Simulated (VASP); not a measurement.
# SrCl2 (I4/mmm) in VASP: single point with HSE06

Aim: the single point of SrCl2 with HSE06.

Program: VASP 6.6.1. These are calculated values, not measurements. Logs are shortened: lines on timing, memory, paths and dates and some standing lists are left out, and cuts for length are marked.

### Step 1. The cell of the first run

It takes space group I4/mmm (No. 139, tetragonal). Conventional cell: a = 4.848 Å, b = 4.848 Å, c = 7.068 Å, α = 90.00°, β = 90.00°, γ = 90.00°. Sr (site symmetry 4/mmm) has 8 Cl at 3.00 Å within 3.9 Å. Within 3.9 Å of Cl (site symmetry -4m2) lie 4 Sr at 3.00 Å and 6 Cl at 3.43 to 3.53 Å.

### Step 2. Single point, HSE06 (epitaxial xy strain -2.0%)

Contents of POSCAR:

```
SrCl2
1.0
    0.0000000000      3.4277637235      3.5341087098
    3.4277637235      0.0000000000      3.5341087098
    3.4277637235      3.4277637235      0.0000000000
Sr Cl
1 2
Direct
    0.0000000000      0.0000000000      0.0000000000
    0.2500000000      0.2500000000      0.2500000000
    0.7500000000      0.7500000000      0.7500000000
```

Contents of INCAR.step1:

```
SYSTEM = SrCl2
ALGO = Normal ; EDIFF = 1E-5
ENCUT = 520 ; GGA = PE
ISIF = 2 ; ISMEAR = 0
LASPH = .TRUE. ; LREAL = .FALSE.
LWAVE = .TRUE. ; NBANDS = 19
NELM = 100 ; PREC = Accurate
SIGMA = 0.01
```

Contents of INCAR.step2:

```
SYSTEM = SrCl2
ALGO = Normal ; EDIFF = 1E-6
ENCUT = 520 ; GGA = PE
HFSCREEN = 0.2079 ; ISIF = 2
ISMEAR = 0 ; ISTART = 1
LASPH = .TRUE. ; LCHARG = .TRUE.
LELF = .TRUE. ; LHFCALC = .TRUE.
LREAL = .FALSE. ; LVHAR = .TRUE.
LWAVE = .FALSE. ; NBANDS = 19
NELM = 100 ; PREC = Accurate
PRECFOCK = Normal ; SIGMA = 0.01
```

Contents of KPOINTS:

```
k-points
0
G
  4 4 4
  0 0 0
```

Potentials or basis: VASP PAW PBE potentials, release 64 (Sr_sv, Cl).

Started as:

```sh
cat potpaw_PBE.64/Sr_sv/POTCAR potpaw_PBE.64/Cl/POTCAR > POTCAR
cp INCAR.step1 INCAR
mpirun -np 1 vasp_std > vasp.out
cp INCAR.step2 INCAR
mpirun -np 1 vasp_std > vasp.out
```

OUTCAR:

```text
SYSTEM = SrCl2
   EDIFF = 1E-6
   ENCUT = 520
   GGA = PE
   HFSCREEN = 0.2079
   ISIF = 2
   ISMEAR = 0
   ISTART = 1
   LASPH = .TRUE.
   LHFCALC = .TRUE.
   LREAL = .FALSE.
   NELM = 100
   PREC = Accurate
   PRECFOCK = Normal

 ion  position               nearest neighbor table
   1  0.000  0.000  0.000-   3 3.00   3 3.00   3 3.00   2 3.00   3 3.00   2 3.00   2 3.00   2 3.00

   2  0.250  0.250  0.250-   1 3.00   1 3.00   1 3.00   1 3.00
   3  0.750  0.750  0.750-   1 3.00   1 3.00   1 3.00   1 3.00

  LATTYP: Found a body centered tetragonal cell.
 ALAT       =     4.8475899464
 C/A-ratio  =     1.4580889675

  Lattice vectors:

 A1 = (  -3.4277637235,   0.0000000000,   3.5341087098)
 A2 = (   3.4277637235,   0.0000000000,   3.5341087098)
 A3 = (   0.0000000000,   3.4277637235,  -3.5341087098)

Analysis of symmetry for initial positions (statically):
=====================================================================
 Subroutine PRICEL returns:
 Original cell was already a primitive cell.

 Routine SETGRP: Setting up the symmetry group for a
 body centered tetragonal supercell.

 Subroutine GETGRP returns: Found 16 space group operations
 (whereof 16 operations were pure point group operations)
 out of a pool of 16 trial point group operations.

The static configuration has the point symmetry D_4h.

Analysis of symmetry for dynamics (positions and initial velocities):
=====================================================================
 Subroutine PRICEL returns:
 Original cell was already a primitive cell.

 Routine SETGRP: Setting up the symmetry group for a
 body centered tetragonal supercell.

 Subroutine GETGRP returns: Found 16 space group operations
 (whereof 16 operations were pure point group operations)
 out of a pool of 16 trial point group operations.

The dynamic configuration has the point symmetry D_4h.

 Subroutine INISYM returns: Found 16 space group operations
 (whereof 16 operations are pure point group operations),
 and found     1 'primitive' translations

----------------------------------------------------------------------------------------

                                     Primitive cell

  volume of cell :      83.0485

  direct lattice vectors                    reciprocal lattice vectors
     0.000000000  3.427763724  3.534108710    -0.145867697  0.145867697  0.141478387
     3.427763724  0.000000000  3.534108710     0.145867697 -0.145867697  0.141478387
     3.427763724  3.427763724  0.000000000     0.145867697  0.145867697 -0.141478387

  length of vectors
     4.923361506  4.923361506  4.847589946     0.250141768  0.250141768  0.250141768

  position of ions in fractional coordinates (direct lattice)
     0.000000000  0.000000000  0.000000000
     0.250000000  0.250000000  0.250000000
     0.750000000  0.750000000  0.750000000

  ion indices of the primitive-cell ions
   primitive index   ion index
                 1           1
                 2           2
                 3           3

----------------------------------------------------------------------------------------

 KPOINTS: k-points

Automatic generation of k-mesh.
 Grid dimensions read from file:
 generate k-points for:    4    4    4

 Generating k-lattice:

  Cartesian coordinates                     Fractional coordinates (reciprocal lattice)
    -0.036466924  0.036466924  0.035369597     0.250000000  0.000000000  0.000000000
     0.036466924 -0.036466924  0.035369597     0.000000000  0.250000000  0.000000000
     0.036466924  0.036466924 -0.035369597    -0.000000000 -0.000000000  0.250000000

  Length of vectors
     0.062535442  0.062535442  0.062535442

  Shift w.r.t. Gamma in fractional coordinates (k-lattice)
     0.000000000  0.000000000  0.000000000

 Subroutine IBZKPT returns following result:
 ===========================================

 Found     13 irreducible k-points:

 Following reciprocal coordinates:
            Coordinates               Weight
  0.000000  0.000000  0.000000      1.000000
  0.250000 -0.000000  0.000000      8.000000
  0.500000 -0.000000  0.000000      4.000000
  0.250000  0.250000  0.000000      2.000000
  0.500000  0.250000  0.000000      8.000000
 -0.250000  0.250000  0.000000      4.000000
  0.500000  0.500000  0.000000      1.000000
  0.250000  0.000000  0.250000      4.000000
  0.500000 -0.000000  0.250000     16.000000
 -0.250000  0.000000  0.250000      8.000000
 -0.250000  0.500000  0.250000      4.000000
  0.500000  0.000000  0.500000      2.000000
 -0.250000  0.250000  0.500000      2.000000
   k-points           NKPTS =     13   k-points in BZ     NKDIM =     64   number of bands    NBANDS=     19
   number of dos      NEDOS =    301   number of ions     NIONS =      3
   total plane-waves  NPLWV =  57600
   dimension x,y,z NGX =    40 NGY =   40 NGZ =   36
   dimension x,y,z NGXF=    80 NGYF=   80 NGZF=   72
   ions per type =               1   2
   NGX,Y,Z   is equivalent  to a cutoff of  13.51, 13.51, 12.35 a.u.
   NGXF,Y,Z  is equivalent  to a cutoff of  27.01, 27.01, 24.69 a.u.
 SYSTEM =  SrCl2
   PREC   = accura    normal or accurate (medium, high low for compatibility)
   ISTART =      1    job   : 0-new  1-cont  2-samecut
   ICHARG =      0    charge: 1-file 2-atom 10-const
   ISPIN  =      1    spin polarized calculation?
   LNONCOLLINEAR =      F non collinear calculations
   LSORBIT =      F    spin-orbit coupling
   LASPH  =      T    aspherical Exc in radial PAW
   ENCUT  =  520.0 eV  38.22 Ry    6.18 a.u.   9.15  9.15  9.01*2*pi/ulx,y,z
   NELM   =    100;   NELMIN=  2; NELMDL=  0     # of ELM steps
   EDIFF  = 0.1E-05   stopping-criterion for ELM
   LREAL  =      F    real-space projection
   EDIFFG = 0.1E-04   stopping-criterion for IOM
   NSW    =      0    number of steps for IOM
   IBRION =     -1    ionic relax: 0-MD 1-quasi-New 2-CG
   NFREE  =      0    steps in history (QN), initial steepest desc. (CG)
   ISIF   =      2    stress and relaxation
   ISYM   =      3    0-nonsym 1-usesym 2-fastsym
   POTIM  = 0.5000    time-step for ionic-motion
   TEBEG  =    0.0;   TEEND  =   0.0 temperature during run
   PSTRESS=    0.0 pullay stress
   NELECT =      24.0000    total number of electrons
   NUPDOWN=      -1.0000    fix difference up-down
   EMIN   =  10.00;   EMAX   =-10.00  energy-range for DOS
   EFERMI =   0.00;   METHOD = LEGACY
   ISMEAR =     0;   SIGMA  =   0.01  broadening in eV -4-tet -1-fermi 0-gaus
   EFERMI_NEDOS =   21; number of points for ismear=-14 and -15
   IALGO  =     38    algorithm
   IMIX   =      1    mixing-type and parameters
     AMIX     =   0.40;   BMIX     =  1.00
     AMIX_MAG =   1.60;   BMIX_MAG =  1.00
  volume/ion in A,a.u.               =      27.68       186.81
  Fermi-wavevector in a.u.,A,eV,Ry     =   1.082351  2.045346 15.938996  1.171483
  Thomas-Fermi vector in A             =   2.218390
   LORBIT       =      0    0 simple, 1 ext, 2 COOP (PROOUT), +10 PAW based schemes
   GGA     = PE    functional components
   LHFCALC =     T    Hartree Fock is set to
   PRECFOCK=normal    Normal, Fast or Accurate (Low or Medium for compatibility)
   ENCUT4O =  -1.0   cutoff for four orbital integrals eV
   NKREDX  =     1    reduce k-point grid by
   NKREDY  =     1    reduce k-point grid by
   NKREDZ  =     1    reduce k-point grid by
   AEXX    =    0.2500 exact exchange contribution
   HFSCREEN=    0.2079 screening length (either q_TF or 0.3 A-1)
   HFSCREENC=   0.2079 screening length for correlation (either q_TF or 0.3 A-1)
   ENCUTFOCK=  -1.0 apply spherical cutoff to Coloumb kernel
   IVDW    =     0    specifies the selected vdW correction
   LEPSILON=     F    determine dielectric tensor
   LRPA    =     F    only Hartree local field effects (RPA)
 non-spin polarized calculation
 Gauss-broadening in eV      SIGMA  =   0.01
  energy-cutoff  :      520.00
  volume of cell :       83.05
 maximum number of plane-waves:      2264
 NGX is ok and might be reduce to    40

 number of electron      24.0000001 magnetization

 Free energy of the ion-electron system (eV)
  ---------------------------------------------------
  ext. energy  EPLUGINS =         0.00000000
  ---------------------------------------------------
  free energy    TOTEN  =       -14.79039237 eV

  energy without entropy =      -14.79039237  energy(sigma->0) =      -14.79039237

 E-fermi :  -0.4120     XC(G=0):  -6.9811

 val. band max:       -0.5514911010   @ k =   0.5000   0.0000   0.5000
 cond. band min:       6.0437247501   @ k =   0.0000   0.0000   0.0000
 fundamental gap:      6.5952158510
 Fermi energy:        -0.4119779359

 k-point     1 :       0.0000    0.0000    0.0000
  band No.  band energies     occupation
      1     -35.5104      2.00000
      2     -16.2413      2.00000
      3     -16.2413      2.00000
      4     -16.2347      2.00000
      5     -15.2513      2.00000
      6     -14.2728      2.00000
[... 11 lines left out ...]
     18       9.8403      0.00000
     19      10.5254      0.00000

 k-point     2 :       0.2500   -0.0000    0.0000
  band No.  band energies     occupation
      1     -35.5083      2.00000
      2     -16.5202      2.00000
      3     -16.2501      2.00000
      4     -16.2474      2.00000
      5     -14.8633      2.00000
      6     -14.3666      2.00000
[... 11 lines left out ...]
     18       9.6481      0.00000
     19      10.6767      0.00000

 k-point     3 :       0.5000   -0.0000    0.0000
  band No.  band energies     occupation
      1     -35.5061      2.00000
      2     -16.6907      2.00000
      3     -16.2589      2.00000
      4     -16.2578      2.00000
      5     -14.7951      2.00000
      6     -14.2350      2.00000
[... 11 lines left out ...]
     18       9.7457      0.00000
     19       9.8345      0.00000

 k-point     4 :       0.2500    0.2500    0.0000
  band No.  band energies     occupation
      1     -35.5077      2.00000
      2     -16.5921      2.00000
      3     -16.2628      2.00000
      4     -16.2628      2.00000
      5     -14.6858      2.00000
      6     -14.4292      2.00000
[... 165 lines left out ...]
     18      10.6199      0.00000
     19      11.5379      0.00000

 k-point    12 :       0.5000    0.0000    0.5000
  band No.  band energies     occupation
      1     -35.5045      2.00000
      2     -16.7797      2.00000
      3     -16.2916      2.00000
      4     -16.2779      2.00000
      5     -14.6481      2.00000
      6     -14.2162      2.00000
[... 11 lines left out ...]
     18       9.5099      0.00000
     19      11.1061      0.00000

 k-point    13 :      -0.2500    0.2500    0.5000
  band No.  band energies     occupation
      1     -35.5045      2.00000
      2     -16.5633      2.00000
      3     -16.5633      2.00000
      4     -16.2783      2.00000
      5     -14.4040      2.00000
      6     -14.4040      2.00000
[... 11 lines left out ...]
     18      10.5461      0.00000
     19      11.7337      0.00000

------------------------ aborting loop because EDIFF is reached ----------------------------------------

  FORCE on cell =-STRESS in cart. coord.  units (eV):
  Direction    XX          YY          ZZ          XY          YZ          ZX
  --------------------------------------------------------------------------------------
  -------------------------------------------------------------------------------------
  Total        1.0359565      1.0359565      0.1748400      0.0000000     -0.0000000      0.0000000
  in kB       19.9857495     19.9857495      3.3730271      0.0000000     -0.0000000      0.0000000
  external PRESSURE =      14.4481754 kB  Pullay stress =       0.0000000 kB

 VOLUME and BASIS-vectors are now :
 -----------------------------------------------------------------------------
  energy-cutoff  :      520.00
  volume of cell :       83.05
      direct lattice vectors                 reciprocal lattice vectors
     0.000000000  3.427763724  3.534108710    -0.145867697  0.145867697  0.141478387
     3.427763724  0.000000000  3.534108710     0.145867697 -0.145867697  0.141478387
     3.427763724  3.427763724  0.000000000     0.145867697  0.145867697 -0.141478387

 POSITION                                       TOTAL-FORCE (eV/Angst)
 -----------------------------------------------------------------------------------
      0.00000      0.00000      0.00000         0.000000      0.000000     -0.000000
      1.71388      1.71388      1.76705         0.000000      0.000000      0.000000
      5.14165      5.14165      5.30116         0.000000      0.000000     -0.000000
 -----------------------------------------------------------------------------------
    total drift:                               -0.000000      0.000000      0.000000

  FREE ENERGIE OF THE ION-ELECTRON SYSTEM (eV)
  ---------------------------------------------------
  free  energy   TOTEN  =       -14.7903923651 eV

  energy  without entropy=      -14.7903923651  energy(sigma->0) =      -14.79039237
```

It took 23 min on 1 thread of AMD EPYC 7R13 (Zen 3), shared host; peak memory 0.33 GiB.

What came out:

```yaml
Free_energy: -14.7904 eV
Pressure: 1.4 GPa
Band_gap_on_the_k_mesh: 6.60 eV (least direct gap 6.72 eV)
```

Caveat: the cell differs from its parent crystal (epitaxial xy strain -2.0%); the structure was generated, so it needn't be the stable form of SrCl2; the PAW data sets were made with another functional, which shifts forces and pressure a little.
